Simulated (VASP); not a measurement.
# AlAs (R3m) in VASP: a series of runs

AlAs is run at these levels: PBEsol; tasks: single point, relaxation of the atoms.

All numbers are computed with VASP 6.6.1; they aren't measurements. Logs are shortened: lines on timing, memory, paths and dates and some standing lists are left out, and cuts for length are marked.

**1. The cell of the first run**

The structure is trigonal, space group R3m (No. 160). Conventional cell: a = 4.021 Å, b = 4.021 Å, c = 9.730 Å, α = 90.00°, β = 90.00°, γ = 120.00°. Within 3.2 Å of Al (site symmetry 3m) lie 4 As at 2.45 to 2.46 Å. As (site symmetry 3m) has 4 Al at 2.45 to 2.46 Å within 3.2 Å.

**2. Single point, PBEsol**

Input file INCAR:

```
PREC = Accurate ; ENCUT = 500
EDIFF = 1E-6 ; ISMEAR = 0
SIGMA = 0.01 ; LREAL = False
LASPH = True ; NELM = 120
ALGO = Normal ; ISIF = 2
LWAVE = False ; LCHARG = False
GGA = PS ; NBANDS = 11
GGA_COMPAT = False
```

Input file KPOINTS:

```
Automatic mesh
0
Gamma
  9 9 9
```

Input file POSCAR:

```
AlAs
1.0
   -0.0230920270      2.8204720448      2.8204720448
    2.8204720448     -0.0230920270      2.8204720448
    2.8204720448      2.8204720448     -0.0230920270
Al As
1 1
Direct
   -0.0006548779     -0.0006548779     -0.0006548779
    0.2506548779      0.2506548779      0.2506548779
```

Potentials or basis: VASP PAW PBE potentials, release 64 (Al, As).

The run is started by

```sh
> cat potpaw_PBE.64/Al/POTCAR potpaw_PBE.64/As/POTCAR > POTCAR
> mpirun -np 1 vasp_std > vasp.out
```

OUTCAR:

```text
PREC = Accurate
   ENCUT = 500
   EDIFF = 1E-6
   ISMEAR = 0
   LREAL = False
   LASPH = True
   NELM = 120
   ISIF = 2
   GGA = PS

 ion  position               nearest neighbor table
   1  0.999  0.999  0.999-   2 2.45   2 2.46   2 2.46   2 2.46
   2  0.251  0.251  0.251-   1 2.45   1 2.46   1 2.46   1 2.46

  LATTYP: Found a trigonal (rhomboedric) cell.
 ALAT       =     3.9888166607
 COS(alpha) =     0.4917962254

  Lattice vectors:

 A1 = (  -0.0230920270,   2.8204720448,   2.8204720448)
 A2 = (   2.8204720448,  -0.0230920270,   2.8204720448)
 A3 = (   2.8204720448,   2.8204720448,  -0.0230920270)

Analysis of symmetry for initial positions (statically):
=====================================================================
 Subroutine PRICEL returns:
 Original cell was already a primitive cell.

 Routine SETGRP: Setting up the symmetry group for a
 trigonal (rhombohedral) supercell.

 Subroutine GETGRP returns: Found  6 space group operations
 (whereof  6 operations were pure point group operations)
 out of a pool of 12 trial point group operations.

The static configuration has the point symmetry C_3v.

Analysis of symmetry for dynamics (positions and initial velocities):
=====================================================================
 Subroutine PRICEL returns:
 Original cell was already a primitive cell.

 Routine SETGRP: Setting up the symmetry group for a
 trigonal (rhombohedral) supercell.

 Subroutine GETGRP returns: Found  6 space group operations
 (whereof  6 operations were pure point group operations)
 out of a pool of 12 trial point group operations.

The dynamic configuration has the point symmetry C_3v.

 Subroutine INISYM returns: Found  6 space group operations
 (whereof  6 operations are pure point group operations),
 and found     1 'primitive' translations

----------------------------------------------------------------------------------------

                                     Primitive cell

  volume of cell :      45.4251

  direct lattice vectors                    reciprocal lattice vectors
    -0.023092027  2.820472045  2.820472045    -0.175112904  0.176558440  0.176558440
     2.820472045 -0.023092027  2.820472045     0.176558440 -0.175112904  0.176558440
     2.820472045  2.820472045 -0.023092027     0.176558440  0.176558440 -0.175112904

  length of vectors
     3.988816661  3.988816661  3.988816661     0.304975892  0.304975892  0.304975892

  position of ions in fractional coordinates (direct lattice)
     0.999345122  0.999345122  0.999345122
     0.250654878  0.250654878  0.250654878
[... 87 lines left out ...]
   PSTRESS=    0.0 pullay stress
   NELECT =       8.0000    total number of electrons
   NUPDOWN=      -1.0000    fix difference up-down
   EMIN   =  10.00;   EMAX   =-10.00  energy-range for DOS
   EFERMI =   0.00;   METHOD = LEGACY
   ISMEAR =     0;   SIGMA  =   0.01  broadening in eV -4-tet -1-fermi 0-gaus
   EFERMI_NEDOS =   21; number of points for ismear=-14 and -15
   IALGO  =     38    algorithm
   IMIX   =      4    mixing-type and parameters
     AMIX     =   0.40;   BMIX     =  1.00
     AMIX_MAG =   1.60;   BMIX_MAG =  1.00
  volume/ion in A,a.u.               =      22.71       153.27
  Fermi-wavevector in a.u.,A,eV,Ry     =   0.917641  1.734090 11.456985  0.842065
  Thomas-Fermi vector in A             =   2.042633
   LORBIT       =      0    0 simple, 1 ext, 2 COOP (PROOUT), +10 PAW based schemes
   GGA     = PS    functional components
   LHFCALC =     F    Hartree Fock is set to
   AEXX    =    0.0000 exact exchange contribution
   IVDW    =     0    specifies the selected vdW correction
   LEPSILON=     F    determine dielectric tensor
   LRPA    =     F    only Hartree local field effects (RPA)
 non-spin polarized calculation
 Gauss-broadening in eV      SIGMA  =   0.01
  energy-cutoff  :      500.00
  volume of cell :       45.43
 maximum number of plane-waves:      1175
 NGX is ok and might be reduce to    30
   NGX = 15   NGY = 15   NGZ = 15

 number of electron       8.0000000 magnetization

 Free energy of the ion-electron system (eV)
  ---------------------------------------------------
  ext. energy  EPLUGINS =         0.00000000
  ---------------------------------------------------
  free energy    TOTEN  =       -10.06353002 eV

  energy without entropy =      -10.06353002  energy(sigma->0) =      -10.06353002

 E-fermi :   3.8977     XC(G=0):  -9.1896

 val. band max:        3.8574535385   @ k =   0.0000   0.0000   0.0000
 cond. band min:       5.1754504406   @ k =   0.4444   0.4444  -0.0000
 fundamental gap:      1.3179969021
 Fermi energy:         3.8976551584

 k-point     1 :       0.0000    0.0000    0.0000
  band No.  band energies     occupation
      1      -8.0901      2.00000
      2       3.7529      2.00000
      3       3.7529      2.00000
      4       3.8575      2.00000
      5       5.7480      0.00000
      6       8.0026      0.00000
      7       8.0026      0.00000
      8       8.1479      0.00000
      9      12.4913      0.00000
     10      12.7759      0.00000
     11      12.7759      0.00000
[... 309 lines left out ...]
 k-point    24 :       0.4444    0.4444   -0.0000
  band No.  band energies     occupation
      1      -6.2150      2.00000
      2      -1.5009      2.00000
      3       1.6002      2.00000
      4       1.6976      2.00000
      5       5.1755      0.00000
      6       6.0854      0.00000
      7      13.6148      0.00000
      8      13.6418      0.00000
      9      14.9053      0.00000
     10      16.1892      0.00000
     11      16.7513      0.00000

 [... further k-points ...]

------------------------ aborting loop because EDIFF is reached ----------------------------------------

  FORCE on cell =-STRESS in cart. coord.  units (eV):
  Direction    XX          YY          ZZ          XY          YZ          ZX
  --------------------------------------------------------------------------------------
  -------------------------------------------------------------------------------------
  Total        0.1960936      0.1960936      0.1960936      0.1179551      0.1179551      0.1179551
  in kB        6.9163603      6.9163603      6.9163603      4.1603603      4.1603603      4.1603603
  external PRESSURE =       6.9163603 kB  Pullay stress =       0.0000000 kB

 VOLUME and BASIS-vectors are now :
 -----------------------------------------------------------------------------
  energy-cutoff  :      500.00
  volume of cell :       45.43
      direct lattice vectors                 reciprocal lattice vectors
    -0.023092027  2.820472045  2.820472045    -0.175112904  0.176558440  0.176558440
     2.820472045 -0.023092027  2.820472045     0.176558440 -0.175112904  0.176558440
     2.820472045  2.820472045 -0.023092027     0.176558440  0.176558440 -0.175112904

 POSITION                                       TOTAL-FORCE (eV/Angst)
 -----------------------------------------------------------------------------------
      5.61417      5.61417      5.61417         0.000510      0.000510      0.000510
      1.40814      1.40814      1.40814        -0.000510     -0.000510     -0.000510
 -----------------------------------------------------------------------------------
    total drift:                                0.000016      0.000016      0.000016

  FREE ENERGIE OF THE ION-ELECTRON SYSTEM (eV)
  ---------------------------------------------------
  free  energy   TOTEN  =       -10.0635300236 eV

  energy  without entropy=      -10.0635300236  energy(sigma->0) =      -10.06353002
```

Run time: 47 s. Hardware: 1 thread of AMD EPYC 7R13, shared host; peak memory 0.16 GiB.

Results:

```
Free energy            : -10.0635 eV
Pressure               : 0.7 GPa
Band gap on the k mesh : 1.32 eV (least direct gap 1.89 eV)
```

Stress tensor (GPa, compression positive):
```
0.69 0.42 0.42
0.42 0.69 0.42
0.42 0.42 0.69
```

Levels at points of the mesh, in eV from the valence-band top:
```tsv
k point	band 1	band 2	band 3	band 4	band 5	band 6	band 7	band 8
(0.00, 0.00, 0.00)	-11.95	-0.10	-0.10	0.00	1.89	4.15	4.15	4.29
```

Caveat: the PAW data sets were made with another functional, which shifts forces and pressure a little; an odd mesh through Γ misses points on the zone boundary, where band edges can lie.

**3. Single point, PBEsol**

Input file INCAR:

```
SYSTEM = AlAs
ALGO = Normal ; EDIFF = 1E-6
ENCUT = 500 ; GGA = PS
GGA_COMPAT = .FALSE. ; ISIF = 2
ISMEAR = 0 ; LASPH = .TRUE.
LCHARG = .FALSE. ; LREAL = .FALSE.
LWAVE = .FALSE. ; NBANDS = 11
NELM = 120 ; PREC = Accurate
SIGMA = 0.01
```

Input file KPOINTS:

```
k-points
0
G
  9 9 9
  0 0 0
```

POSCAR is that of step 2.

Potentials or basis: VASP PAW PBE potentials, release 64 (Al, As).

The run is started by

```sh
> cat potpaw_PBE.64/Al/POTCAR potpaw_PBE.64/As/POTCAR > POTCAR
> mpirun -np 1 vasp_std > vasp.out
```

OUTCAR:

```text
SYSTEM = AlAs
   EDIFF = 1E-6
   ENCUT = 500
   GGA = PS
   ISIF = 2
   ISMEAR = 0
   LASPH = .TRUE.
   LREAL = .FALSE.
   NELM = 120
   PREC = Accurate

 ion  position               nearest neighbor table
   1  0.999  0.999  0.999-   2 2.45   2 2.46   2 2.46   2 2.46
   2  0.251  0.251  0.251-   1 2.45   1 2.46   1 2.46   1 2.46

  LATTYP: Found a trigonal (rhomboedric) cell.
 ALAT       =     3.9888166607
 COS(alpha) =     0.4917962254

  Lattice vectors:

[... 525 lines left out ...]

  FORCE on cell =-STRESS in cart. coord.  units (eV):
  Direction    XX          YY          ZZ          XY          YZ          ZX
  --------------------------------------------------------------------------------------
  -------------------------------------------------------------------------------------
  Total        0.1960936      0.1960936      0.1960936      0.1179551      0.1179551      0.1179551
  in kB        6.9163603      6.9163603      6.9163603      4.1603603      4.1603603      4.1603603
  external PRESSURE =       6.9163603 kB  Pullay stress =       0.0000000 kB

 VOLUME and BASIS-vectors are now :
 -----------------------------------------------------------------------------
  energy-cutoff  :      500.00
  volume of cell :       45.43
      direct lattice vectors                 reciprocal lattice vectors
    -0.023092027  2.820472045  2.820472045    -0.175112904  0.176558440  0.176558440
     2.820472045 -0.023092027  2.820472045     0.176558440 -0.175112904  0.176558440
     2.820472045  2.820472045 -0.023092027     0.176558440  0.176558440 -0.175112904

 POSITION                                       TOTAL-FORCE (eV/Angst)
 -----------------------------------------------------------------------------------
      5.61417      5.61417      5.61417         0.000510      0.000510      0.000510
      1.40814      1.40814      1.40814        -0.000510     -0.000510     -0.000510
 -----------------------------------------------------------------------------------
    total drift:                                0.000016      0.000016      0.000016

  FREE ENERGIE OF THE ION-ELECTRON SYSTEM (eV)
  ---------------------------------------------------
  free  energy   TOTEN  =       -10.0635300236 eV

  energy  without entropy=      -10.0635300236  energy(sigma->0) =      -10.06353002
```

OSZICAR:

```text
N       E                     dE             d eps       ncg     rms          rms(c)
DAV:   1     0.130473878417E+02    0.13047E+02   -0.29172E+03  1870   0.528E+02
DAV:   2    -0.938081473789E+01   -0.22428E+02   -0.21508E+02  2357   0.876E+01
DAV:   3    -0.103238641338E+02   -0.94305E+00   -0.94131E+00  2381   0.178E+01
DAV:   4    -0.103310570430E+02   -0.71929E-02   -0.71921E-02  2142   0.185E+00
DAV:   5    -0.103311968476E+02   -0.13980E-03   -0.13980E-03  2309   0.251E-01    0.327E+00
DAV:   6    -0.101121712965E+02    0.21903E+00   -0.35024E-01  2080   0.211E+00    0.186E+00
DAV:   7    -0.100652101224E+02    0.46961E-01   -0.17375E-01  2215   0.159E+00    0.651E-01
DAV:   8    -0.100634678277E+02    0.17423E-02   -0.10979E-02  2105   0.489E-01    0.924E-02
DAV:   9    -0.100634816107E+02   -0.13783E-04   -0.50564E-04  2176   0.121E-01    0.442E-02
DAV:  10    -0.100635258381E+02   -0.44227E-04   -0.48984E-05  2088   0.384E-02    0.985E-03
DAV:  11    -0.100635302010E+02   -0.43628E-05   -0.74639E-06  2220   0.137E-02    0.522E-03
DAV:  12    -0.100635300236E+02    0.17738E-06   -0.12159E-06  1381   0.486E-03
   1 F= -.10063530E+02 E0= -.10063530E+02  d E =-.740900E-12
```

Run time: 52 s. Hardware: 1 thread of AMD EPYC 7R13, shared host; peak memory 0.16 GiB.

What came out:

```yaml
Free_energy: -10.0635 eV
Pressure: 0.7 GPa
Band_gap_on_the_k_mesh: 1.32 eV (least direct gap 1.89 eV)
```

Levels at points of the mesh, in eV from the valence-band top:
| k point | band 1 | band 2 | band 3 | band 4 | band 5 | band 6 | band 7 | band 8 |
| --- | --- | --- | --- | --- | --- | --- | --- | --- |
| (0.00, 0.00, 0.00) | -11.95 | -0.10 | -0.10 | 0.00 | 1.89 | 4.15 | 4.15 | 4.29 |

Caveat: the PAW data sets were made with another functional, which shifts forces and pressure a little; an odd mesh through Γ misses points on the zone boundary, where band edges can lie.

**4. Relaxation of the atoms, PBEsol (strained cell)**

Input file INCAR:

```
PREC = Accurate
ENCUT = 450
EDIFF = 1E-7
ISMEAR = 0
SIGMA = 0.02
LREAL = False
LASPH = True
NELM = 120
ALGO = Normal
ISIF = 2
LWAVE = False
LCHARG = False
GGA = PS
IBRION = 2
NSW = 60
EDIFFG = -0.002
GGA_COMPAT = False
NELMIN = 4
```

Input file KPOINTS:

```
Automatic mesh
0
Gamma
  9 9 9
```

Input file POSCAR:

```
AlAs
1.0
   -0.0236441585      2.8207481105      2.8207481105
    2.8207481105     -0.0236441585      2.8207481105
    2.8207481105      2.8207481105     -0.0236441585
Al As
1 1
Direct
    0.0000000000      0.0000000000      0.0000000000
    0.2500000000      0.2500000000      0.2500000000
```

The run is started by

```sh
> cat potpaw_PBE.64/Al/POTCAR potpaw_PBE.64/As/POTCAR > POTCAR
> mpirun -np 1 vasp_std > vasp.out
```

It took 72 s on 1 thread of AMD EPYC 7R13, shared host; peak memory 0.14 GiB.

It converged, with:

```
Free energy               : -10.0634 eV
Energy gained by relaxing : 0.4 meV/atom
Ionic steps               : 3
Pressure after relaxing   : 0.6 GPa
Band gap on the k mesh    : 1.32 eV (least direct gap 1.88 eV)
```

Stress tensor (GPa, compression positive):
```
0.64 0.43 0.43
0.43 0.64 0.43
0.43 0.43 0.64
```

Step by step:
```tsv
step	energy change (eV)	largest force (eV/Å)	pressure (GPa)
1	0.0000	0.1239	0.66
2	-0.0008	0.0091	0.64
3	-0.0008	0.0000	0.64
```

Final structure:
```cif
data_structure
_symmetry_space_group_name_H-M 'P 1'
_symmetry_Int_Tables_number 1
_cell_length_a 3.9892
_cell_length_b 3.9892
_cell_length_c 3.9892
_cell_angle_alpha 60.554
_cell_angle_beta 60.554
_cell_angle_gamma 60.554
_cell_volume 45.45
loop_
_atom_site_label
_atom_site_type_symbol
_atom_site_fract_x
_atom_site_fract_y
_atom_site_fract_z
_atom_site_occupancy
Al1 Al 0.99934 0.99934 0.99934 1
As1 As 0.25066 0.25066 0.25066 1
```

Levels at points of the mesh, in eV from the valence-band top:
```
           k point  band 1  band 2  band 3  band 4  band 5  band 6  band 7  band 8
(0.00, 0.00, 0.00)  -11.95   -0.11   -0.11    0.00    1.88    4.14    4.14    4.29
```

Caveat: the cell differs from its parent crystal (strained cell); the PAW data sets were made with another functional, which shifts forces and pressure a little; an odd mesh through Γ misses points on the zone boundary, where band edges can lie.
